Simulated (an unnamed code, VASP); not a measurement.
## ZnO: VASP beside the unnamed code

```
Zn O
1.0
     3.24940    0.00000    0.00000
    -1.62470    2.81406    0.00000
     0.00000    0.00000    5.15176
Zn O
2 2
Cartesian
  0.0000 1.8760 -0.0046
  1.6247 0.9380 2.5713
  0.0000 1.8760 1.9730
  1.6247 0.9380 4.5489
```

Change from the starting cell: z stretched by -1 %, ions relaxed.

Alike in both runs: functional PBE; k mesh 11 × 11 × 6; occupations fermi-dirac, width 0.02 eV; no spin polarisation.

The unnamed code relaxed the structure, and its values are those at the end. VASP's run is a single point on that final structure, the one shown.

|  | VASP | unnamed code |
| --- | --- | --- |
| version | VASP 6.6.1 | unnamed code |
| potentials or method | VASP PAW PBE potentials, release 64 (Zn, O) | plane-wave PAW, scalar-relativistic |
| plane-wave cutoff (eV) | 600 | 420 |
| valence electrons in the cell | 36 | 36 |

```csv
,VASP,unnamed code,unnamed code less VASP
gap on the k mesh at the Fermi level (eV),0.82,0.83,+0.013
pressure (GPa),7.4,6.5,-0.95
rms of the force components (eV/Å),0.004,0.002,-0.0015
```

The unnamed code's warnings: stress scf threshold loose.

Run times:

|  | VASP | unnamed code |
| --- | --- | --- |
| wall time | not given | 5.6 s |
| run on | 1 core | 1 thread |
| processor | AMD EPYC 7R43 (Zen 3) | AMD EPYC 9R45 (Zen 5) |
| launch command | `mpirun -np 1 vasp_std > vasp.out` | `dft run input.yaml --threads 1 --pin off --max-ram 3072MiB --backend cpu --events-out ev --progress --plain --runs-dir out` |

Each time is that of a single run on a shared host, so it is rough. The unnamed code's time covers its whole relaxation, of 4 steps. The unnamed code was a development build.
